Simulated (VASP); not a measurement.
# ZnGe2N2 (Pmmm) in VASP: single point with PBE

Aim: the single point of ZnGe2N2 with PBE.

Program: VASP 6.6.1. These are calculated values, not measurements. Logs are shortened: lines on timing, memory, paths and dates and some standing lists are left out, and cuts for length are marked.

## 1. The cell of the first run

Symmetry: Pmmm, No. 47, orthorhombic system. Conventional cell: a = 4.218 Å, b = 4.347 Å, c = 5.316 Å, α = 90.00°, β = 90.00°, γ = 90.00°. Within 3.3 Å of Zn (site symmetry mmm) lie 4 Ge at 2.52 Å. Within 3.0 Å of Ge (site symmetry mm2) lie 4 N at 2.27 to 2.87 Å and 2 Zn at 2.52 Å and 2 Ge at 2.55 to 2.77 Å. N (site symmetry mm2) has 1 N at 1.21 Å within 1.6 Å.

The cell was generated, and may not be a known phase.

## 2. Single point, PBE

The input, INCAR:

```
SYSTEM = ZnGe2N2
PREC = Accurate
ENCUT = 600
EDIFF = 1E-6
ISMEAR = 0
SIGMA = 0.15
LREAL = .False.
LASPH = .True.
NELM = 120
ALGO = Normal
ISIF = 2
LWAVE = .False.
LCHARG = .True.
GGA = PE
LELF = .True.
LVHAR = .True.
NBANDS = 33
GGA_COMPAT = .False.
```

The input, KPOINTS:

```
Automatic mesh
0
Gamma
  4 3 2
  0 0 0
```

The input, POSCAR:

```
ZnGe2N2
1.0
    4.2183983078      0.0000000000      0.0000000000
    0.0000000000      4.3474839920      0.0000000000
    0.0000000000      0.0000000000      5.3159048864
Zn Ge N
1 2 2
Direct
    0.5000000000      0.5000000000      0.0000000000
    0.0000000000      0.5000000000      0.7396753619
    0.0000000000      0.5000000000      0.2603246381
    0.0000000000      0.0000000000      0.3860241506
    0.0000000000      0.0000000000      0.6139758494
```

Potentials or basis: VASP PAW PBE potentials, release 64 (Zn, Ge_d, N).

Command:

```console
> cat potpaw_PBE.64/Zn/POTCAR potpaw_PBE.64/Ge_d/POTCAR potpaw_PBE.64/N/POTCAR > POTCAR
> mpirun -np 1 vasp_std > vasp.out
```

OUTCAR:

```text
SYSTEM = ZnGe2N2
   PREC = Accurate
   ENCUT = 600
   EDIFF = 1E-6
   ISMEAR = 0
   LREAL = .False.
   LASPH = .True.
   NELM = 120
   ISIF = 2
   GGA = PE

 ion  position               nearest neighbor table
   1  0.500  0.500  0.000-   2 2.52   3 2.52   2 2.52   3 2.52
   2  0.000  0.500  0.740-   5 2.27   5 2.27   1 2.52   1 2.52   3 2.55   3 2.77
   3  0.000  0.500  0.260-   4 2.27   4 2.27   1 2.52   1 2.52   2 2.55   2 2.77
   4  0.000  0.000  0.386-   5 1.21   3 2.27   3 2.27
   5  0.000  0.000  0.614-   4 1.21   2 2.27   2 2.27

  LATTYP: Found a simple orthorhombic cell.
 ALAT       =     4.2183983078
 B/A-ratio  =     1.0306006391
 C/A-ratio  =     1.2601713965

  Lattice vectors:

 A1 = (   4.2183983078,   0.0000000000,   0.0000000000)
 A2 = (   0.0000000000,   4.3474839920,   0.0000000000)
 A3 = (   0.0000000000,   0.0000000000,   5.3159048864)

Analysis of symmetry for initial positions (statically):
=====================================================================
 Subroutine PRICEL returns:
 Original cell was already a primitive cell.

 Routine SETGRP: Setting up the symmetry group for a
 simple orthorhombic supercell.

 Subroutine GETGRP returns: Found  8 space group operations
 (whereof  8 operations were pure point group operations)
 out of a pool of  8 trial point group operations.

The static configuration has the point symmetry D_2h.

Analysis of symmetry for dynamics (positions and initial velocities):
=====================================================================
 Subroutine PRICEL returns:
 Original cell was already a primitive cell.

 Routine SETGRP: Setting up the symmetry group for a
 simple orthorhombic supercell.

 Subroutine GETGRP returns: Found  8 space group operations
 (whereof  8 operations were pure point group operations)
 out of a pool of  8 trial point group operations.

The dynamic configuration has the point symmetry D_2h.

 Subroutine INISYM returns: Found  8 space group operations
 (whereof  8 operations are pure point group operations),
 and found     1 'primitive' translations

----------------------------------------------------------------------------------------

                                     Primitive cell

  volume of cell :      97.4906

  direct lattice vectors                    reciprocal lattice vectors
     4.218398308  0.000000000  0.000000000     0.237056799  0.000000000  0.000000000
     0.000000000  4.347483992  0.000000000     0.000000000  0.230018098  0.000000000
     0.000000000  0.000000000  5.315904886     0.000000000  0.000000000  0.188114728

  length of vectors
     4.218398308  4.347483992  5.315904886     0.237056799  0.230018098  0.188114728

  position of ions in fractional coordinates (direct lattice)
     0.500000000  0.500000000  0.000000000
     0.000000000  0.500000000  0.739675362
     0.000000000  0.500000000  0.260324638
     0.000000000  0.000000000  0.386024151
     0.000000000  0.000000000  0.613975849

  ion indices of the primitive-cell ions
   primitive index   ion index
                 1           1
                 2           2
                 3           3
                 4           4
                 5           5

----------------------------------------------------------------------------------------

 KPOINTS: Automatic mesh

Automatic generation of k-mesh.
 Grid dimensions read from file:
 generate k-points for:    4    3    2

 Generating k-lattice:

  Cartesian coordinates                     Fractional coordinates (reciprocal lattice)
     0.059264200  0.000000000  0.000000000     0.250000000  0.000000000  0.000000000
     0.000000000  0.076672699  0.000000000     0.000000000  0.333333333  0.000000000
     0.000000000  0.000000000  0.094057364     0.000000000  0.000000000  0.500000000

  Length of vectors
     0.059264200  0.076672699  0.094057364

  Shift w.r.t. Gamma in fractional coordinates (k-lattice)
     0.000000000  0.000000000  0.000000000

 Subroutine IBZKPT returns following result:
 ===========================================

 Found     12 irreducible k-points:

 Following reciprocal coordinates:
            Coordinates               Weight
  0.000000  0.000000  0.000000      1.000000
  0.250000  0.000000  0.000000      2.000000
  0.500000  0.000000  0.000000      1.000000
  0.000000  0.333333  0.000000      2.000000
  0.250000  0.333333  0.000000      4.000000
  0.500000  0.333333  0.000000      2.000000
  0.000000  0.000000  0.500000      1.000000
  0.250000  0.000000  0.500000      2.000000
  0.500000  0.000000  0.500000      1.000000
  0.000000  0.333333  0.500000      2.000000
  0.250000  0.333333  0.500000      4.000000
  0.500000  0.333333  0.500000      2.000000
   k-points           NKPTS =     12   k-points in BZ     NKDIM =     12   number of bands    NBANDS=     33
   number of dos      NEDOS =    301   number of ions     NIONS =      5
   total plane-waves  NPLWV =  54432
   dimension x,y,z NGX =    36 NGY =   36 NGZ =   42
   dimension x,y,z NGXF=    72 NGYF=   72 NGZF=   84
   ions per type =               1   2   2
   NGX,Y,Z   is equivalent  to a cutoff of  14.19, 13.77, 13.13 a.u.
   NGXF,Y,Z  is equivalent  to a cutoff of  28.38, 27.53, 26.27 a.u.
 SYSTEM =  ZnGe2N2
   PREC   = accura    normal or accurate (medium, high low for compatibility)
   ISTART =      0    job   : 0-new  1-cont  2-samecut
   ICHARG =      2    charge: 1-file 2-atom 10-const
   ISPIN  =      1    spin polarized calculation?
   LNONCOLLINEAR =      F non collinear calculations
   LSORBIT =      F    spin-orbit coupling
   LASPH  =      T    aspherical Exc in radial PAW
   ENCUT  =  600.0 eV  44.10 Ry    6.64 a.u.   8.43  8.68 10.62*2*pi/ulx,y,z
   NELM   =    120;   NELMIN=  2; NELMDL= -5     # of ELM steps
   EDIFF  = 0.1E-05   stopping-criterion for ELM
   LREAL  =      F    real-space projection
   EDIFFG = 0.1E-04   stopping-criterion for IOM
   NSW    =      0    number of steps for IOM
   IBRION =     -1    ionic relax: 0-MD 1-quasi-New 2-CG
   NFREE  =      0    steps in history (QN), initial steepest desc. (CG)
   ISIF   =      2    stress and relaxation
   ISYM   =      2    0-nonsym 1-usesym 2-fastsym
   POTIM  = 0.5000    time-step for ionic-motion
   TEBEG  =    0.0;   TEEND  =   0.0 temperature during run
   PSTRESS=    0.0 pullay stress
   NELECT =      50.0000    total number of electrons
   NUPDOWN=      -1.0000    fix difference up-down
   EMIN   =  10.00;   EMAX   =-10.00  energy-range for DOS
   EFERMI =   0.00;   METHOD = LEGACY
   ISMEAR =     0;   SIGMA  =   0.15  broadening in eV -4-tet -1-fermi 0-gaus
   EFERMI_NEDOS =   21; number of points for ismear=-14 and -15
   IALGO  =     38    algorithm
   IMIX   =      4    mixing-type and parameters
     AMIX     =   0.40;   BMIX     =  1.00
     AMIX_MAG =   1.60;   BMIX_MAG =  1.00
  volume/ion in A,a.u.               =      19.50       131.58
  Fermi-wavevector in a.u.,A,eV,Ry     =   1.310420  2.476335 23.363939  1.717201
  Thomas-Fermi vector in A             =   2.440952
   LORBIT       =      0    0 simple, 1 ext, 2 COOP (PROOUT), +10 PAW based schemes
   GGA     = PE    functional components
   LHFCALC =     F    Hartree Fock is set to
   AEXX    =    0.0000 exact exchange contribution
   IVDW    =     0    specifies the selected vdW correction
   LEPSILON=     F    determine dielectric tensor
   LRPA    =     F    only Hartree local field effects (RPA)
 non-spin polarized calculation
 Gauss-broadening in eV      SIGMA  =   0.15
  energy-cutoff  :      600.00
  volume of cell :       97.49
 maximum number of plane-waves:      3274
 NGX is ok and might be reduce to    36

 number of electron      49.9999989 magnetization

 Free energy of the ion-electron system (eV)
  ---------------------------------------------------
  ext. energy  EPLUGINS =         0.00000000
  ---------------------------------------------------
  free energy    TOTEN  =       -24.25106927 eV

  energy without entropy =      -24.23910061  energy(sigma->0) =      -24.24508494

 E-fermi :   3.1745     XC(G=0):  -9.1146

 val. band max:        3.0770709654   @ k =   0.5000   0.3333   0.5000
 cond. band min:       3.2823502247   @ k =   0.0000   0.3333   0.0000
 fundamental gap:      0.2052792593
 Fermi energy:         3.1744636781

 k-point     1 :       0.0000    0.0000    0.0000
  band No.  band energies     occupation
      1     -22.1915      2.00000
      2     -22.1181      2.00000
      3     -22.0178      2.00000
      4     -22.0163      2.00000
      5     -22.0116      2.00000
      6     -21.9917      2.00000
[... 25 lines left out ...]
     32       9.5216      0.00000
     33       9.7553      0.00000

 k-point     2 :       0.2500    0.0000    0.0000
  band No.  band energies     occupation
      1     -22.1912      2.00000
      2     -22.1181      2.00000
      3     -22.0178      2.00000
      4     -22.0163      2.00000
      5     -22.0135      2.00000
      6     -21.9899      2.00000
[... 25 lines left out ...]
     32      10.3264      0.00000
     33      11.1107      0.00000

 k-point     3 :       0.5000    0.0000    0.0000
  band No.  band energies     occupation
      1     -22.1909      2.00000
      2     -22.1181      2.00000
      3     -22.0178      2.00000
      4     -22.0163      2.00000
      5     -22.0153      2.00000
      6     -21.9880      2.00000
[... 25 lines left out ...]
     32      11.3686      0.00000
     33      11.3995      0.00000

 k-point     4 :       0.0000    0.3333    0.0000
  band No.  band energies     occupation
      1     -22.1864      2.00000
      2     -22.1325      2.00000
      3     -22.0167      2.00000
      4     -22.0126      2.00000
      5     -22.0115      2.00000
      6     -21.9780      2.00000
[... 241 lines left out ...]
     32       7.3970      0.00000
     33       9.8746      0.00000

 k-point    11 :       0.2500    0.3333    0.5000
  band No.  band energies     occupation
      1     -22.1096      2.00000
      2     -22.0976      2.00000
      3     -22.0519      2.00000
      4     -22.0489      2.00000
      5     -21.9756      2.00000
      6     -21.9742      2.00000
[... 25 lines left out ...]
     32       8.5048      0.00000
     33       9.2347      0.00000

 k-point    12 :       0.5000    0.3333    0.5000
  band No.  band energies     occupation
      1     -22.1096      2.00000
      2     -22.0975      2.00000
      3     -22.0514      2.00000
      4     -22.0490      2.00000
      5     -21.9753      2.00000
      6     -21.9747      2.00000
[... 25 lines left out ...]
     32       9.1201      0.00000
     33      10.4669      0.00000

------------------------ aborting loop because EDIFF is reached ----------------------------------------

  FORCE on cell =-STRESS in cart. coord.  units (eV):
  Direction    XX          YY          ZZ          XY          YZ          ZX
  --------------------------------------------------------------------------------------
  -------------------------------------------------------------------------------------
  Total       -0.0817676     -0.0804430      0.4088064      0.0000000      0.0000000      0.0000000
  in kB       -1.3437821     -1.3220139      6.7183940      0.0000000      0.0000000      0.0000000
  external PRESSURE =       1.3508660 kB  Pullay stress =       0.0000000 kB

 VOLUME and BASIS-vectors are now :
 -----------------------------------------------------------------------------
  energy-cutoff  :      600.00
  volume of cell :       97.49
      direct lattice vectors                 reciprocal lattice vectors
     4.218398308  0.000000000  0.000000000     0.237056799  0.000000000  0.000000000
     0.000000000  4.347483992  0.000000000     0.000000000  0.230018098  0.000000000
     0.000000000  0.000000000  5.315904886     0.000000000  0.000000000  0.188114728

 POSITION                                       TOTAL-FORCE (eV/Angst)
 -----------------------------------------------------------------------------------
      2.10920      2.17374      0.00000        -0.000000     -0.000000      0.000000
      0.00000      2.17374      3.93204        -0.000000     -0.000000      0.005269
      0.00000      2.17374      1.38386         0.000000     -0.000000     -0.005269
      0.00000      0.00000      2.05207        -0.000000      0.000000     -0.339882
      0.00000      0.00000      3.26384        -0.000000      0.000000      0.339882
 -----------------------------------------------------------------------------------
    total drift:                                0.000000      0.000000      0.000000

  FREE ENERGIE OF THE ION-ELECTRON SYSTEM (eV)
  ---------------------------------------------------
  free  energy   TOTEN  =       -24.2510692688 eV

  energy  without entropy=      -24.2391006096  energy(sigma->0) =      -24.24508494
```

Wall time 89 s (1 thread of Intel Xeon 8481C, shared host); peak memory 0.24 GiB.

What came out:

* Free energy: -24.2511 eV
* Pressure: 0.1 GPa
* Largest force: 0.340 eV/Å
* Band gap on the k mesh: zero (bands 25 and 26 overlap by 2.29 eV)

Forces in eV/Å, atoms in the order of the input:
```
Zn   0.000  0.000  0.000
Ge   0.000  0.000  0.005
Ge   0.000  0.000 -0.005
N    0.000  0.000 -0.340
N    0.000  0.000  0.340
```

Stress tensor (GPa, compression positive):
```
-0.13  0.00  0.00
 0.00 -0.13  0.00
 0.00  0.00  0.67
```

Caveat: the k points lie up to 0.59 Å⁻¹ apart, too coarse for converged energies and pressures of a metal; the standard files for N, O and F lose accuracy on very short bonds.

The gap in the log of VASP goes by the Fermi energy; the results here count the filled bands.